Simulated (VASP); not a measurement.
# Mg3Si2O9 (P31m) in VASP: notebook

Aim: see how the results for Mg3Si2O9 move with the level of theory and the settings. Levels: PBE, r2SCAN. Tasks: electric field gradients.

All numbers are computed with VASP 6.6.1; they aren't measurements. Logs are shortened: lines on timing, memory, paths and dates and some standing lists are left out, and cuts for length are marked.

### Step 1. The cell of the first run

The structure is trigonal, space group P31m (No. 157). The conventional cell has a = 5.333 Å, b = 5.333 Å, c = 7.324 Å, α = 90.00°, β = 90.00°, γ = 120.00°. Within 2.7 Å of Mg (site symmetry m) lie 6 O at 2.02 to 2.15 Å. Si (site symmetry 3) has 4 O at 1.57 to 1.66 Å within 2.1 Å. O (site symmetry 3) has 1 Si at 1.57 Å within 2.1 Å. Within 2.2 Å of O (site symmetry m) lie 2 Si at 1.66 Å. O (site symmetry m) has 3 Mg at 2.02 to 2.05 Å within 2.7 Å. O (site symmetry 3m) has 3 Mg at 2.10 Å and 3 O at 2.78 Å within 2.8 Å.

### Step 2. Electric field gradients, PBE

INCAR reads:

```
SYSTEM = Mg3Si2O9
ALGO = Normal ; EDIFF = 1E-8
ENCUT = 520 ; GGA = PE
ISIF = 2 ; ISMEAR = -1
LASPH = .TRUE. ; LCHARG = .FALSE.
LEFG = .TRUE. ; LREAL = .FALSE.
LWAVE = .FALSE. ; NBANDS = 47
NELM = 100 ; PREC = Accurate
SIGMA = 0.05
```

KPOINTS reads:

```
k-points
0
G
  7 7 4
  0 0 0
```

POSCAR reads:

```
Mg3Si2O9
1.0
    5.3329984938      0.0000000000      0.0000000000
   -2.6664992469      4.6185121740      0.0000000000
    0.0000000000      0.0000000000      7.3240000000
Mg Si O
3 2 9
Direct
    0.3327050000      0.0000000000      0.4560000000
    0.0000000000      0.3327050000      0.4560000000
    0.6672950000      0.6672950000      0.4560000000
    0.3333333333      0.6666666667      0.0770000000
    0.6666666667      0.3333333333      0.0770000000
    0.3333333333      0.6666666667      0.2918000000
    0.6666666667      0.3333333333      0.2918000000
    0.5010050000      0.0000000000      0.9930000000
    0.0000000000      0.5010050000      0.9930000000
    0.4989950000      0.4989950000      0.9930000000
    0.6620050000      0.0000000000      0.5920000000
    0.0000000000      0.6620050000      0.5920000000
    0.3379950000      0.3379950000      0.5920000000
    0.0000000000      0.0000000000      0.3030000000
```

Potentials or basis: VASP PAW PBE potentials, release 64 (Mg, Si, O).

Run with:

```bash
> cat potpaw_PBE.64/Mg/POTCAR potpaw_PBE.64/Si/POTCAR potpaw_PBE.64/O/POTCAR > POTCAR
> mpirun -np 1 vasp_std > vasp.out
```

OUTCAR:

```text
SYSTEM = Mg3Si2O9
   EDIFF = 1E-8
   ENCUT = 520
   GGA = PE
   ISIF = 2
   ISMEAR = -1
   LASPH = .TRUE.
   LREAL = .FALSE.
   NELM = 100
   PREC = Accurate

 ion  position               nearest neighbor table
   1  0.333  0.000  0.456-  11 2.02  13 2.05  12 2.05  14 2.10   6 2.15   7 2.15   2 3.07   3 3.07
                             3 3.08   2 3.08   2 3.08   3 3.08   4 3.30   5 3.30
   2  0.000  0.333  0.456-  12 2.02  13 2.05  11 2.05  14 2.10   7 2.15   6 2.15   1 3.07   3 3.07
                             1 3.08   3 3.08   3 3.08   1 3.08   5 3.30   4 3.30
   3  0.667  0.667  0.456-  13 2.02  12 2.05  11 2.05  14 2.10   6 2.15   7 2.15   1 3.07   2 3.07
                             1 3.08   2 3.08   2 3.08   1 3.08   4 3.30   5 3.30
   4  0.333  0.667  0.077-   6 1.57   9 1.66   8 1.66  10 1.66   5 3.08   5 3.08   5 3.08   1 3.30
                             2 3.30   3 3.30
   5  0.667  0.333  0.077-   7 1.57   9 1.66   8 1.66  10 1.66   4 3.08   4 3.08   4 3.08   2 3.30
                             1 3.30   3 3.30
   6  0.333  0.667  0.292-   4 1.57   1 2.15   2 2.15   3 2.15
   7  0.667  0.333  0.292-   5 1.57   2 2.15   1 2.15   3 2.15
   8  0.501  0.000  0.993-   5 1.66   4 1.66
   9  0.000  0.501  0.993-   4 1.66   5 1.66
  10  0.499  0.499  0.993-   5 1.66   4 1.66
  11  0.662  0.000  0.592-   1 2.02   2 2.05   3 2.05
  12  0.000  0.662  0.592-   2 2.02   3 2.05   1 2.05
  13  0.338  0.338  0.592-   3 2.02   2 2.05   1 2.05
  14  0.000  0.000  0.303-   1 2.10   2 2.10   3 2.10

  LATTYP: Found a hexagonal cell.
 ALAT       =     5.3329984938
 C/A-ratio  =     1.3733362214

  Lattice vectors:

 A1 = (   5.3329984938,   0.0000000000,   0.0000000000)
 A2 = (  -2.6664992469,   4.6185121740,   0.0000000000)
 A3 = (   0.0000000000,   0.0000000000,   7.3240000000)

Analysis of symmetry for initial positions (statically):
=====================================================================
 Subroutine PRICEL returns:
 Original cell was already a primitive cell.

 Routine SETGRP: Setting up the symmetry group for a
 hexagonal supercell.

 Subroutine GETGRP returns: Found  6 space group operations
 (whereof  6 operations were pure point group operations)
 out of a pool of 24 trial point group operations.

The static configuration has the point symmetry C_3v.

Analysis of symmetry for dynamics (positions and initial velocities):
=====================================================================
 Subroutine PRICEL returns:
 Original cell was already a primitive cell.

 Routine SETGRP: Setting up the symmetry group for a
 hexagonal supercell.

 Subroutine GETGRP returns: Found  6 space group operations
 (whereof  6 operations were pure point group operations)
 out of a pool of 24 trial point group operations.

The dynamic configuration has the point symmetry C_3v.

 Subroutine INISYM returns: Found  6 space group operations
 (whereof  6 operations are pure point group operations),
 and found     1 'primitive' translations

----------------------------------------------------------------------------------------

                                     Primitive cell

  volume of cell :     180.3939

  direct lattice vectors                    reciprocal lattice vectors
     5.332998494  0.000000000  0.000000000     0.187511772  0.108259972  0.000000000
    -2.666499247  4.618512174  0.000000000     0.000000000  0.216519945  0.000000000
     0.000000000  0.000000000  7.324000000     0.000000000  0.000000000  0.136537411

  length of vectors
     5.332998494  5.332998494  7.324000000     0.216519945  0.216519945  0.136537411

  position of ions in fractional coordinates (direct lattice)
     0.332705000  0.000000000  0.456000000
     0.000000000  0.332705000  0.456000000
     0.667295000  0.667295000  0.456000000
     0.333333333  0.666666667  0.077000000
     0.666666667  0.333333333  0.077000000
     0.333333333  0.666666667  0.291800000
     0.666666667  0.333333333  0.291800000
     0.501005000  0.000000000  0.993000000
     0.000000000  0.501005000  0.993000000
     0.498995000  0.498995000  0.993000000
     0.662005000  0.000000000  0.592000000
     0.000000000  0.662005000  0.592000000
     0.337995000  0.337995000  0.592000000
     0.000000000  0.000000000  0.303000000

  ion indices of the primitive-cell ions
   primitive index   ion index
                 1           1
                 2           2
                 3           3
                 4           4
                 5           5
                 6           6
                 7           7
                 8           8
                 9           9
                10          10
                11          11
                12          12
                13          13
[... 84 lines left out ...]
   NELECT =      68.0000    total number of electrons
   NUPDOWN=      -1.0000    fix difference up-down
   EMIN   =  10.00;   EMAX   =-10.00  energy-range for DOS
   EFERMI =   0.00;   METHOD = LEGACY
   ISMEAR =    -1;   SIGMA  =   0.05  broadening in eV -4-tet -1-fermi 0-gaus
   EFERMI_NEDOS =   21; number of points for ismear=-14 and -15
   IALGO  =     38    algorithm
   IMIX   =      4    mixing-type and parameters
     AMIX     =   0.40;   BMIX     =  1.00
     AMIX_MAG =   1.60;   BMIX_MAG =  1.00
  volume/ion in A,a.u.               =      12.89        86.95
  Fermi-wavevector in a.u.,A,eV,Ry     =   1.182598  2.234786 19.028268  1.398538
  Thomas-Fermi vector in A             =   2.318849
   LORBIT       =      0    0 simple, 1 ext, 2 COOP (PROOUT), +10 PAW based schemes
   GGA     = PE    functional components
   LHFCALC =     F    Hartree Fock is set to
   AEXX    =    0.0000 exact exchange contribution
   IVDW    =     0    specifies the selected vdW correction
   LEPSILON=     F    determine dielectric tensor
   LRPA    =     F    only Hartree local field effects (RPA)
 non-spin polarized calculation
  energy-cutoff  :      520.00
  volume of cell :      180.39
 maximum number of plane-waves:      4876
   NGX = 19   NGY = 19   NGZ = 27

 number of electron      68.0000005 magnetization

 Free energy of the ion-electron system (eV)
  ---------------------------------------------------
  ext. energy  EPLUGINS =         0.00000000
  ---------------------------------------------------
  free energy    TOTEN  =       -86.26726910 eV

  energy without entropy =      -86.07612758  energy(sigma->0) =      -86.17169834

 E-fermi :  -0.1084     XC(G=0):  -9.1068

 val. band max:       -0.1092531637   @ k =   0.1429  -0.0000   0.0000
 cond. band min:      -0.0952922624   @ k =   0.0000   0.0000   0.2500
 fundamental gap:      0.0139609013
 Fermi energy:        -0.1083770985

 k-point     1 :       0.0000    0.0000    0.0000
  band No.  band energies     occupation
      1     -19.1651      2.00000
      2     -17.4615      2.00000
      3     -17.4557      2.00000
      4     -17.3495      2.00000
      5     -17.3495      2.00000
      6     -16.0664      2.00000
[... 1165 lines left out ...]
     45      11.3278      0.00000
     46      11.6710      0.00000

 [... further k-points ...]

 [bands above 46 left out]

------------------------ aborting loop because EDIFF is reached ----------------------------------------

  FORCE on cell =-STRESS in cart. coord.  units (eV):
  Direction    XX          YY          ZZ          XY          YZ          ZX
  --------------------------------------------------------------------------------------
  -------------------------------------------------------------------------------------
  Total       -0.1842031     -0.1842031      2.8932553      0.0000000      0.0000000      0.0000000
  in kB       -1.6360092     -1.6360092     25.6965872      0.0000000      0.0000000      0.0000000
  external PRESSURE =       7.4748563 kB  Pullay stress =       0.0000000 kB

 VOLUME and BASIS-vectors are now :
 -----------------------------------------------------------------------------
  energy-cutoff  :      520.00
  volume of cell :      180.39
      direct lattice vectors                 reciprocal lattice vectors
     5.332998494  0.000000000  0.000000000     0.187511772  0.108259972  0.000000000
    -2.666499247  4.618512174  0.000000000     0.000000000  0.216519945  0.000000000
     0.000000000  0.000000000  7.324000000     0.000000000  0.000000000  0.136537411

 POSITION                                       TOTAL-FORCE (eV/Angst)
 -----------------------------------------------------------------------------------
      1.77432      0.00000      3.33974         0.101795     -0.000000      0.091313
     -0.88716      1.53660      3.33974        -0.050897      0.088157      0.091313
      1.77934      3.08191      3.33974        -0.050897     -0.088157      0.091313
     -0.00000      3.07901      0.56395         0.000000      0.000000     -3.099909
      2.66650      1.53950      0.56395         0.000000      0.000000     -3.099909
     -0.00000      3.07901      2.13714         0.000000      0.000000      2.277888
      2.66650      1.53950      2.13714         0.000000     -0.000000      2.277888
      2.67186      0.00000      7.27273         0.004954     -0.000000      0.521444
     -1.33593      2.31390      7.27273        -0.002477      0.004290      0.521444
      1.33057      2.30461      7.27273        -0.002477     -0.004290      0.521444
      3.53047      0.00000      4.33581         0.282710      0.000000     -0.500828
     -1.76524      3.05748      4.33581        -0.141355      0.244834     -0.500828
      0.90126      1.56103      4.33581        -0.141355     -0.244834     -0.500828
      0.00000      0.00000      2.21917        -0.000000      0.000000      1.308256
 -----------------------------------------------------------------------------------
    total drift:                                0.000000      0.000000     -0.000021

  FREE ENERGIE OF THE ION-ELECTRON SYSTEM (eV)
  ---------------------------------------------------
  free  energy   TOTEN  =       -86.2672690971 eV

  energy  without entropy=      -86.0761275802  energy(sigma->0) =      -86.17169834

 Electric field gradients (V/A^2)
---------------------------------------------------------------------
 ion       V_xx      V_yy      V_zz      V_xy      V_xz      V_yz
---------------------------------------------------------------------
   1      -7.559    -0.666     8.224    -0.000    -4.480     0.000
   2      -2.389    -5.835     8.224     2.985     2.240    -3.880
   3      -2.389    -5.835     8.224    -2.985     2.240     3.880
   4      11.194    11.194   -22.388     0.000     0.000     0.000
   5      11.194    11.194   -22.388    -0.000     0.000     0.000
   6     -15.422   -15.424    30.847    -0.001    -0.000    -0.000
   7     -15.422   -15.424    30.847    -0.001    -0.000    -0.000
   8     -49.612    80.078   -30.466    -0.002    -4.553    -0.000
   9      47.657   -17.192   -30.466    56.156     2.276    -3.943
  10      47.657   -17.191   -30.466   -56.160     2.276     3.943
  11     -14.187   -36.433    50.620    -0.003   -64.838    -0.000
  12     -30.869   -19.751    50.620    -9.634    32.419   -56.151
  13     -30.869   -19.751    50.620     9.629    32.419    56.151
  14     -61.795   -61.798   123.593    -0.003    -0.000    -0.000
---------------------------------------------------------------------

 Electric field gradients after diagonalization (V/A^2)
 (convention: |V_zz| > |V_xx| > |V_yy|)
----------------------------------------------------------------------
 ion       V_xx      V_yy      V_zz     asymmetry (V_yy - V_xx)/ V_zz
----------------------------------------------------------------------
   1      -8.742    -0.666     9.408       0.858
   2      -8.742    -0.666     9.408       0.858
   3      -8.742    -0.666     9.408       0.858
   4      11.194    11.194   -22.388       0.000
   5      11.194    11.194   -22.388       0.000
   6     -15.425   -15.422    30.847       0.000
   7     -15.425   -15.422    30.847       0.000
   8     -50.640   -29.438    80.078       0.265
   9     -50.640   -29.438    80.078       0.265
  10     -50.642   -29.439    80.081       0.265
  11     -54.268   -36.433    90.701       0.197
  12     -54.268   -36.433    90.701       0.197
  13     -54.271   -36.429    90.700       0.197
  14     -61.800   -61.793   123.593       0.000
----------------------------------------------------------------------

           NMR quadrupolar parameters

 Cq : quadrupolar parameter    Cq=e*Q*V_zz/h
 eta: asymmetry parameters     (V_yy - V_xx)/ V_zz
 Q  : nuclear electric quadrupole moment in mb (millibarn)
----------------------------------------------------------------------
 ion       Cq(MHz)       eta       Q (mb)
----------------------------------------------------------------------
   1       0.023       0.858       1.000
   2       0.023       0.858       1.000
   3       0.023       0.858       1.000
   4      -0.054       0.000       1.000
   5      -0.054       0.000       1.000
   6       0.075       0.000       1.000
   7       0.075       0.000       1.000
   8       0.194       0.265       1.000
   9       0.194       0.265       1.000
  10       0.194       0.265       1.000
  11       0.219       0.197       1.000
  12       0.219       0.197       1.000
  13       0.219       0.197       1.000
  14       0.299       0.000       1.000
----------------------------------------------------------------------
```

Run time: 6.9 min. Hardware: 1 thread of Intel Xeon Platinum 8488C (Sapphire Rapids), shared host; peak memory 0.38 GiB.

What came out:

| Property | Result |
| --- | --- |
| Free energy | -86.2673 eV |
| Pressure | 0.7 GPa |
| Largest force | 3.100 eV/Å |
| Band gap on the k mesh | zero (band 34 reaches 0.00 eV, above the bottom of band 35 at -0.19 eV) |

Forces on the atoms (eV/Å):
```
Mg   0.102  0.000  0.091
Mg  -0.051  0.088  0.091
Mg  -0.051 -0.088  0.091
Si   0.000  0.000 -3.100
Si   0.000  0.000 -3.100
O    0.000  0.000  2.278
O    0.000  0.000  2.278
O    0.005  0.000  0.521
O   -0.002  0.004  0.521
O   -0.002 -0.004  0.521
O    0.283  0.000 -0.501
O   -0.141  0.245 -0.501
O   -0.141 -0.245 -0.501
O    0.000  0.000  1.308
```

Electric field gradients, principal values (V/Å²):
| atom | least | middle | greatest (by size) |
| --- | --- | --- | --- |
| 1 Mg | -0.666 | -8.742 | 9.408 |
| 2 Mg | -0.666 | -8.742 | 9.408 |
| 3 Mg | -0.666 | -8.742 | 9.408 |
| 4 Si | 11.194 | 11.194 | -22.388 |
| 5 Si | 11.194 | 11.194 | -22.388 |
| 6 O | -15.422 | -15.425 | 30.847 |
| 7 O | -15.422 | -15.425 | 30.847 |
| 8 O | -29.438 | -50.640 | 80.078 |
| 9 O | -29.438 | -50.640 | 80.078 |
| 10 O | -29.439 | -50.642 | 80.081 |
| 11 O | -36.433 | -54.268 | 90.701 |
| 12 O | -36.433 | -54.268 | 90.701 |
| 13 O | -36.429 | -54.271 | 90.700 |
| 14 O | -61.793 | -61.800 | 123.593 |

Caveat: without QUAD_EFG the Cq values of the log hold for a quadrupole moment of 1 mb, not for the nuclei; forces of over 1 eV/Å act on the atoms, so gaps and moduli don't describe the material at rest.

(Part 1 of 2 ends here.)
